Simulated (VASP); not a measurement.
## CrBrO: single point with LDA

CrBrO:

```
Cr O Br
1.0
     3.74254    0.00000    0.00000
     0.00000    3.18858    0.00000
     0.00000    0.00000    7.59942
Cr O Br
2 2 2
Direct
  0.25000 0.25000 0.08163
  0.75000 0.75000 0.91837
  0.25000 0.75000 0.92357
  0.75000 0.25000 0.07643
  0.25000 0.75000 0.32192
  0.75000 0.25000 0.67808
```

* Program: VASP 6.6.1
* Task: single point
* Functional: LDA
* Potentials or basis: VASP PAW LDA potentials, release 64 (Cr_pv, O, Br)
* Cutoff: 520 eV
* k mesh: 5 × 6 × 2
* Occupations: fermi-dirac, width 0.1 eV
* Spin: no spin polarisation

```json
{
  "Pressure": "0.5 GPa",
  "Largest force": "0.064 eV/Å",
  "Band gap on the k mesh": "zero (bands 25 and 26 overlap by 0.25 eV)"
}
```

Forces in eV/Å, atoms in the order of the input:
```
Cr   0.000  0.000  0.064
Cr   0.000  0.000 -0.064
O    0.000  0.000 -0.024
O    0.000  0.000  0.024
Br   0.000  0.000  0.020
Br   0.000  0.000 -0.020
```

Stress tensor (GPa, compression positive):
```
0.78 0.00 0.00
0.00 0.50 0.00
0.00 0.00 0.20
```

Levels at points of the mesh, in eV from the Fermi level:
| k point | band 22 | band 23 | band 24 | band 25 | band 26 | band 27 | band 28 | band 29 |
| --- | --- | --- | --- | --- | --- | --- | --- | --- |
| (0.00, 0.00, 0.00) | -2.01 | -1.60 | -0.97 | -0.45 | -0.10 | 0.05 | 0.13 | 0.71 |
| (0.00, 0.50, 0.00) | -2.55 | -1.30 | -1.30 | -0.06 | -0.06 | 0.32 | 0.32 | 0.85 |
| (0.00, 0.00, 0.50) | -2.01 | -1.84 | -0.95 | -0.24 | -0.09 | -0.08 | 0.05 | 0.94 |
| (0.00, 0.50, 0.50) | -2.57 | -1.26 | -1.26 | -0.14 | -0.14 | 0.30 | 0.30 | 1.02 |

Wall time 75 s on 1 thread of AMD EPYC 7R13 Processor (Zen 3), with other jobs on the host, peak memory 0.17 GiB.

Caveat: the k points lie up to 0.41 Å⁻¹ apart; the run has no spin polarisation; semilocal functionals often make such compounds metallic where correlation or magnetic order opens a gap, which also shifts bond lengths. Spin polarisation is off, so any magnetic state and its effect on volume and gap are missing.
